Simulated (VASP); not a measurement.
# NaTlTe2 (P-4m2) in VASP: a series of runs

Runs on NaTlTe2. Level: PBE. Tasks: single point.

Program: VASP 6.6.1. These are calculated values, not measurements. Logs are shortened: lines on timing, memory, paths and dates and some standing lists are left out, and cuts for length are marked.

## (1) The cell of the first run

The structure is tetragonal, space group P-4m2 (No. 115). The conventional cell has a = 4.635 Å, b = 4.635 Å, c = 7.423 Å, α = 90.00°, β = 90.00°, γ = 90.00°. Na (site symmetry -4m2) has 4 Te at 3.06 Å within 4.0 Å. Within 3.8 Å of Te (site symmetry 2mm) lie 2 Tl at 2.88 Å and 2 Na at 3.06 Å. Tl (site symmetry -4m2) has 4 Te at 2.88 Å within 3.8 Å.

## (2) Single point, PBE

INCAR

```
ALGO     = Normal         # electronic algorithm
EDIFF    = 1E-6           # SCF threshold, eV
ENCUT    = 500            # plane-wave cutoff, eV
GGA      = PE             # functional
GGA_COMPAT= F            
ISIF     = 2              # what is computed and relaxed
ISMEAR   = 1              # smearing method
LASPH    = T              # aspherical terms in the spheres
LCHARG   = F              # write CHGCAR
LREAL    = F              # projectors in reciprocal space
LWAVE    = F              # write WAVECAR
NBANDS   = 24             # bands
NELM     = 120            # most SCF steps
PREC     = Accurate       # precision mode
SIGMA    = 0.05           # smearing width, eV
```

KPOINTS

```
k-points
0
Gamma
  4 4 2
```

POSCAR

```
NaTlTe2
1.0
    4.6345929514      0.0000000000      0.0000000000
    0.0000000000      4.6345929514      0.0000000000
    0.0000000000      0.0000000000      7.4229362525
Na Te Tl
1 2 1
Direct
    0.0000000000      0.0000000000      0.0000000000
    0.0000000000      0.5000000000      0.2685705902
    0.5000000000      0.0000000000      0.7314294098
    0.5000000000      0.5000000000      0.5000000000
```

Potentials or basis: VASP PAW PBE potentials, release 64 (Na_pv, Te, Tl_d).

The run is started by

```sh
$ cat potpaw_PBE.64/Na_pv/POTCAR potpaw_PBE.64/Te/POTCAR potpaw_PBE.64/Tl_d/POTCAR > POTCAR
$ mpirun -np 1 vasp_std > vasp.out
```

OUTCAR:

```text
EDIFF = 1E-6
   ENCUT = 500
   GGA = PE
   ISIF = 2
   ISMEAR = 1
   LASPH = T
   LREAL = F
   NELM = 120
   PREC = Accurate

 ion  position               nearest neighbor table
   1  0.000  0.000  0.000-   2 3.06   3 3.06   2 3.06   3 3.06
   2  0.000  0.500  0.269-   4 2.88   4 2.88   1 3.06   1 3.06
   3  0.500  0.000  0.731-   4 2.88   4 2.88   1 3.06   1 3.06
   4  0.500  0.500  0.500-   2 2.88   3 2.88   3 2.88   2 2.88

  LATTYP: Found a simple tetragonal cell.
 ALAT       =     4.6345929514
 C/A-ratio  =     1.6016371514

  Lattice vectors:

 A1 = (   4.6345929514,   0.0000000000,   0.0000000000)
 A2 = (   0.0000000000,   4.6345929514,   0.0000000000)
 A3 = (   0.0000000000,   0.0000000000,   7.4229362525)

Analysis of symmetry for initial positions (statically):
=====================================================================
 Subroutine PRICEL returns:
 Original cell was already a primitive cell.

 Routine SETGRP: Setting up the symmetry group for a
 simple tetragonal supercell.

 Subroutine GETGRP returns: Found  8 space group operations
 (whereof  8 operations were pure point group operations)
 out of a pool of 16 trial point group operations.

The static configuration has the point symmetry D_2d.

Analysis of symmetry for dynamics (positions and initial velocities):
=====================================================================
 Subroutine PRICEL returns:
 Original cell was already a primitive cell.

 Routine SETGRP: Setting up the symmetry group for a
 simple tetragonal supercell.

 Subroutine GETGRP returns: Found  8 space group operations
 (whereof  8 operations were pure point group operations)
 out of a pool of 16 trial point group operations.

The dynamic configuration has the point symmetry D_2d.

 Subroutine INISYM returns: Found  8 space group operations
 (whereof  8 operations are pure point group operations),
 and found     1 'primitive' translations

----------------------------------------------------------------------------------------

                                     Primitive cell

  volume of cell :     159.4406

  direct lattice vectors                    reciprocal lattice vectors
     4.634592951  0.000000000  0.000000000     0.215768679  0.000000000  0.000000000
     0.000000000  4.634592951  0.000000000     0.000000000  0.215768679  0.000000000
     0.000000000  0.000000000  7.422936253     0.000000000  0.000000000  0.134717579

  length of vectors
     4.634592951  4.634592951  7.422936253     0.215768679  0.215768679  0.134717579

  position of ions in fractional coordinates (direct lattice)
     0.000000000  0.000000000  0.000000000
     0.000000000  0.500000000  0.268570590
     0.500000000  0.000000000  0.731429410
     0.500000000  0.500000000  0.500000000

  ion indices of the primitive-cell ions
   primitive index   ion index
                 1           1
                 2           2
                 3           3
                 4           4

----------------------------------------------------------------------------------------

 KPOINTS: k-points

Automatic generation of k-mesh.
 Grid dimensions read from file:
 generate k-points for:    4    4    2

 Generating k-lattice:

  Cartesian coordinates                     Fractional coordinates (reciprocal lattice)
     0.053942170  0.000000000  0.000000000     0.250000000  0.000000000  0.000000000
     0.000000000  0.053942170  0.000000000     0.000000000  0.250000000  0.000000000
     0.000000000  0.000000000  0.067358789     0.000000000  0.000000000  0.500000000

  Length of vectors
     0.053942170  0.053942170  0.067358789

  Shift w.r.t. Gamma in fractional coordinates (k-lattice)
     0.000000000  0.000000000  0.000000000

 Subroutine IBZKPT returns following result:
 ===========================================

 Found     12 irreducible k-points:

 Following reciprocal coordinates:
            Coordinates               Weight
  0.000000  0.000000  0.000000      1.000000
  0.250000  0.000000  0.000000      4.000000
  0.500000  0.000000  0.000000      2.000000
  0.250000  0.250000  0.000000      4.000000
  0.500000  0.250000  0.000000      4.000000
  0.500000  0.500000  0.000000      1.000000
  0.000000  0.000000  0.500000      1.000000
  0.250000  0.000000  0.500000      4.000000
  0.500000  0.000000  0.500000      2.000000
  0.250000  0.250000  0.500000      4.000000
  0.500000  0.250000  0.500000      4.000000
  0.500000  0.500000  0.500000      1.000000
   k-points           NKPTS =     12   k-points in BZ     NKDIM =     12   number of bands    NBANDS=     24
   number of dos      NEDOS =    301   number of ions     NIONS =      4
   total plane-waves  NPLWV =  69984
   dimension x,y,z NGX =    36 NGY =   36 NGZ =   54
   dimension x,y,z NGXF=    72 NGYF=   72 NGZF=  108
   ions per type =               1   2   1
   NGX,Y,Z   is equivalent  to a cutoff of  12.91, 12.91, 12.09 a.u.
   NGXF,Y,Z  is equivalent  to a cutoff of  25.83, 25.83, 24.19 a.u.
 SYSTEM =  unknown system
   PREC   = accura    normal or accurate (medium, high low for compatibility)
   ISTART =      0    job   : 0-new  1-cont  2-samecut
   ICHARG =      2    charge: 1-file 2-atom 10-const
   ISPIN  =      1    spin polarized calculation?
   LNONCOLLINEAR =      F non collinear calculations
   LSORBIT =      F    spin-orbit coupling
   LASPH  =      T    aspherical Exc in radial PAW
   ENCUT  =  500.0 eV  36.75 Ry    6.06 a.u.   8.45  8.45 13.53*2*pi/ulx,y,z
   NELM   =    120;   NELMIN=  2; NELMDL= -5     # of ELM steps
   EDIFF  = 0.1E-05   stopping-criterion for ELM
   LREAL  =      F    real-space projection
   EDIFFG = 0.1E-04   stopping-criterion for IOM
   NSW    =      0    number of steps for IOM
   IBRION =     -1    ionic relax: 0-MD 1-quasi-New 2-CG
   NFREE  =      0    steps in history (QN), initial steepest desc. (CG)
   ISIF   =      2    stress and relaxation
   ISYM   =      2    0-nonsym 1-usesym 2-fastsym
   POTIM  = 0.5000    time-step for ionic-motion
   TEBEG  =    0.0;   TEEND  =   0.0 temperature during run
   PSTRESS=    0.0 pullay stress
   NELECT =      32.0000    total number of electrons
   NUPDOWN=      -1.0000    fix difference up-down
   EMIN   =  10.00;   EMAX   =-10.00  energy-range for DOS
   EFERMI =   0.00;   METHOD = LEGACY
   ISMEAR =     1;   SIGMA  =   0.05  broadening in eV -4-tet -1-fermi 0-gaus
   EFERMI_NEDOS =   21; number of points for ismear=-14 and -15
   IALGO  =     38    algorithm
   IMIX   =      4    mixing-type and parameters
     AMIX     =   0.40;   BMIX     =  1.00
     AMIX_MAG =   1.60;   BMIX_MAG =  1.00
  volume/ion in A,a.u.               =      39.86       268.99
  Fermi-wavevector in a.u.,A,eV,Ry     =   0.958499  1.811301 12.499960  0.918721
  Thomas-Fermi vector in A             =   2.087612
   LORBIT       =      0    0 simple, 1 ext, 2 COOP (PROOUT), +10 PAW based schemes
   GGA     = PE    functional components
   LHFCALC =     F    Hartree Fock is set to
   AEXX    =    0.0000 exact exchange contribution
   IVDW    =     0    specifies the selected vdW correction
   LEPSILON=     F    determine dielectric tensor
   LRPA    =     F    only Hartree local field effects (RPA)
 non-spin polarized calculation
 Methfessel and Paxton  Order N= 1 SIGMA  =   0.05
  energy-cutoff  :      500.00
  volume of cell :      159.44
 maximum number of plane-waves:      4076
 NGX is ok and might be reduce to    36

 number of electron      32.0000000 magnetization

 Free energy of the ion-electron system (eV)
  ---------------------------------------------------
  ext. energy  EPLUGINS =         0.00000000
  ---------------------------------------------------
  free energy    TOTEN  =       -11.27051494 eV

  energy without entropy =      -11.27087984  energy(sigma->0) =      -11.27063657

 E-fermi :   2.0123     XC(G=0):  -7.5277

 val. band max:        1.9811882238   @ k =   0.0000   0.0000   0.0000
 cond. band min:       2.0346260647   @ k =   0.0000   0.0000   0.0000
 fundamental gap:      0.0534378409
 Fermi energy:         2.0123149228

 k-point     1 :       0.0000    0.0000    0.0000
  band No.  band energies     occupation
      1     -21.2658      2.00000
      2     -21.2658      2.00000
      3     -21.2242      2.00000
      4      -9.4509      2.00000
      5      -9.1253      2.00000
      6      -9.1253      2.00000
[... 16 lines left out ...]
     23       8.8648      0.00000
     24       9.6603      0.00000

 k-point     2 :       0.2500    0.0000    0.0000
  band No.  band energies     occupation
      1     -21.2671      2.00000
      2     -21.2657      2.00000
      3     -21.2240      2.00000
      4      -9.4488      2.00000
      5      -9.2703      2.00000
      6      -9.1234      2.00000
[... 16 lines left out ...]
     23       8.6923      0.00000
     24       9.8894      0.00000

 k-point     3 :       0.5000    0.0000    0.0000
  band No.  band energies     occupation
      1     -21.2684      2.00000
      2     -21.2657      2.00000
      3     -21.2237      2.00000
      4      -9.4650      2.00000
      5      -9.3241      2.00000
      6      -9.1215      2.00000
[... 16 lines left out ...]
     23       7.7554      0.00000
     24       9.3735      0.00000

 k-point     4 :       0.2500    0.2500    0.0000
  band No.  band energies     occupation
      1     -21.2670      2.00000
      2     -21.2670      2.00000
      3     -21.2237      2.00000
      4      -9.4420      2.00000
      5      -9.3493      2.00000
      6      -9.1029      2.00000
[... 16 lines left out ...]
     23       8.6394      0.00000
     24       8.8327      0.00000

 k-point     5 :       0.5000    0.2500    0.0000
  band No.  band energies     occupation
      1     -21.2683      2.00000
      2     -21.2669      2.00000
      3     -21.2234      2.00000
      4      -9.4544      2.00000
      5      -9.3891      2.00000
      6      -9.0851      2.00000
[... 16 lines left out ...]
     23       9.2770      0.00000
     24       9.4098      0.00000

 k-point     6 :       0.5000    0.5000    0.0000
  band No.  band energies     occupation
      1     -21.2682      2.00000
      2     -21.2682      2.00000
      3     -21.2232      2.00000
      4      -9.4440      2.00000
      5      -9.4440      2.00000
      6      -9.0499      2.00000
[... 16 lines left out ...]
     23       9.7849      0.00000
     24       9.7849      0.00000

 k-point     7 :       0.0000    0.0000    0.5000
  band No.  band energies     occupation
      1     -21.2658      2.00000
      2     -21.2658      2.00000
      3     -21.2242      2.00000
      4      -9.4614      2.00000
      5      -9.1254      2.00000
      6      -9.1254      2.00000
[... 16 lines left out ...]
     23       7.7874      0.00000
     24       8.3231      0.00000

 k-point     8 :       0.2500    0.0000    0.5000
  band No.  band energies     occupation
      1     -21.2671      2.00000
      2     -21.2657      2.00000
      3     -21.2240      2.00000
      4      -9.4563      2.00000
      5      -9.2643      2.00000
      6      -9.1235      2.00000
[... 16 lines left out ...]
     23       8.3508      0.00000
     24       9.3687      0.00000

 k-point     9 :       0.5000    0.0000    0.5000
  band No.  band energies     occupation
      1     -21.2684      2.00000
      2     -21.2657      2.00000
      3     -21.2237      2.00000
      4      -9.4666      2.00000
      5      -9.3242      2.00000
      6      -9.1216      2.00000
[... 16 lines left out ...]
     23       8.8052      0.00000
     24       8.8768      0.00000

 k-point    10 :       0.2500    0.2500    0.5000
  band No.  band energies     occupation
      1     -21.2670      2.00000
      2     -21.2670      2.00000
      3     -21.2237      2.00000
      4      -9.4481      2.00000
      5      -9.3446      2.00000
      6      -9.1030      2.00000
[... 16 lines left out ...]
     23       8.3904      0.00000
     24       8.8079      0.00000

 k-point    11 :       0.5000    0.2500    0.5000
  band No.  band energies     occupation
      1     -21.2683      2.00000
      2     -21.2670      2.00000
      3     -21.2234      2.00000
      4      -9.4557      2.00000
      5      -9.3896      2.00000
      6      -9.0851      2.00000
[... 16 lines left out ...]
     23       8.8866      0.00000
     24       9.1784      0.00000

 k-point    12 :       0.5000    0.5000    0.5000
  band No.  band energies     occupation
      1     -21.2682      2.00000
      2     -21.2682      2.00000
      3     -21.2232      2.00000
      4      -9.4449      2.00000
      5      -9.4449      2.00000
      6      -9.0499      2.00000
[... 16 lines left out ...]
     23       8.1466      0.00000
     24       8.3982      0.00000

------------------------ aborting loop because EDIFF is reached ----------------------------------------

  FORCE on cell =-STRESS in cart. coord.  units (eV):
  Direction    XX          YY          ZZ          XY          YZ          ZX
  --------------------------------------------------------------------------------------
  -------------------------------------------------------------------------------------
  Total        0.9719081      0.9719081      0.8710737      0.0000000      0.0000000      0.0000000
  in kB        9.7664530      9.7664530      8.7531936      0.0000000      0.0000000      0.0000000
  external PRESSURE =       9.4286998 kB  Pullay stress =       0.0000000 kB

 VOLUME and BASIS-vectors are now :
 -----------------------------------------------------------------------------
  energy-cutoff  :      500.00
  volume of cell :      159.44
      direct lattice vectors                 reciprocal lattice vectors
     4.634592951  0.000000000  0.000000000     0.215768679  0.000000000  0.000000000
     0.000000000  4.634592951  0.000000000     0.000000000  0.215768679  0.000000000
     0.000000000  0.000000000  7.422936253     0.000000000  0.000000000  0.134717579

 POSITION                                       TOTAL-FORCE (eV/Angst)
 -----------------------------------------------------------------------------------
      0.00000      0.00000      0.00000         0.000000     -0.000000      0.000000
      0.00000      2.31730      1.99358         0.000000     -0.000000     -0.127157
      2.31730      0.00000      5.42935         0.000000     -0.000000      0.127157
      2.31730      2.31730      3.71147        -0.000000      0.000000      0.000000
 -----------------------------------------------------------------------------------
    total drift:                                0.000000      0.000000      0.000000

  FREE ENERGIE OF THE ION-ELECTRON SYSTEM (eV)
  ---------------------------------------------------
  free  energy   TOTEN  =       -11.2705149419 eV

  energy  without entropy=      -11.2708798353  energy(sigma->0) =      -11.27063657
```

It took 39 s on 1 thread of Intel Xeon (Emerald Rapids), shared host; peak memory 0.27 GiB.

What came out:

```yaml
Free_energy: -11.2705 eV
Pressure: 0.9 GPa
Largest_force: 0.127 eV/Å
Band_gap_on_the_k_mesh: 0.05 eV
```

Forces in eV/Å, atoms in the order of the input:
```
Na   0.000  0.000  0.000
Te   0.000  0.000 -0.127
Te   0.000  0.000  0.127
Tl   0.000  0.000  0.000
```

Caveat: the k points lie up to 0.42 Å⁻¹ apart; spin-orbit coupling is left out, which moves the levels of the heavy elements.

## (3) Single point, PBE

INCAR

```
ALGO = Normal ; EDIFF = 1E-6
ENCUT = 500 ; GGA = PE
GGA_COMPAT = F ; ISIF = 2
ISMEAR = 1 ; LASPH = T
LCHARG = F ; LREAL = F
LWAVE = F ; NBANDS = 24
NELM = 120 ; PREC = Accurate
SIGMA = 0.5
```

KPOINTS is that of step 2.

POSCAR is that of step 2.

Potentials or basis: VASP PAW PBE potentials, release 64 (Na_pv, Te, Tl_d).

The run is started by

```sh
$ cat potpaw_PBE.64/Na_pv/POTCAR potpaw_PBE.64/Te/POTCAR potpaw_PBE.64/Tl_d/POTCAR > POTCAR
$ mpirun -np 1 vasp_std > vasp.out
```

It took 38 s on 1 thread of Intel Xeon 8481C, shared host; peak memory 0.26 GiB.

The run converged. Its results:

| Property | Result |
| --- | --- |
| Free energy | -11.2652 eV |
| Pressure | 1.0 GPa |
| Largest force | 0.143 eV/Å |
| Band gap on the k mesh | 0.07 eV |

Forces on the atoms (eV/Å):
```
Na   0.000  0.000  0.000
Te   0.000  0.000 -0.143
Te   0.000  0.000  0.143
Tl   0.000  0.000  0.000
```

Levels at points of the mesh, in eV from the valence-band top:
```csv
k point,band 13,band 14,band 15,band 16,band 17,band 18,band 19,band 20
"(0.00, 0.00, 0.00)",-1.37,-0.45,0.00,0.00,0.07,2.59,3.95,4.91
"(0.50, 0.00, 0.00)",-1.71,-1.43,-0.96,-0.05,1.24,4.39,4.89,4.94
"(0.50, 0.50, 0.00)",-1.71,-1.61,-1.61,-0.92,1.21,3.00,3.00,4.75
"(0.00, 0.00, 0.50)",-1.29,-1.29,-0.16,-0.16,1.12,2.64,4.50,5.17
"(0.50, 0.00, 0.50)",-1.19,-0.95,-0.72,-0.04,0.49,3.68,4.50,4.63
"(0.50, 0.50, 0.50)",-1.70,-1.70,-1.37,-1.36,1.98,4.05,4.05,5.19
```

Caveat: the k points lie up to 0.42 Å⁻¹ apart; the smearing spreads over this small gap; spin-orbit coupling is left out, which moves the levels of the heavy elements. A k mesh can miss the band edges.

(Part 1 of 2 ends here.)

The gap in the log of VASP goes by the Fermi energy; the results here count the filled bands.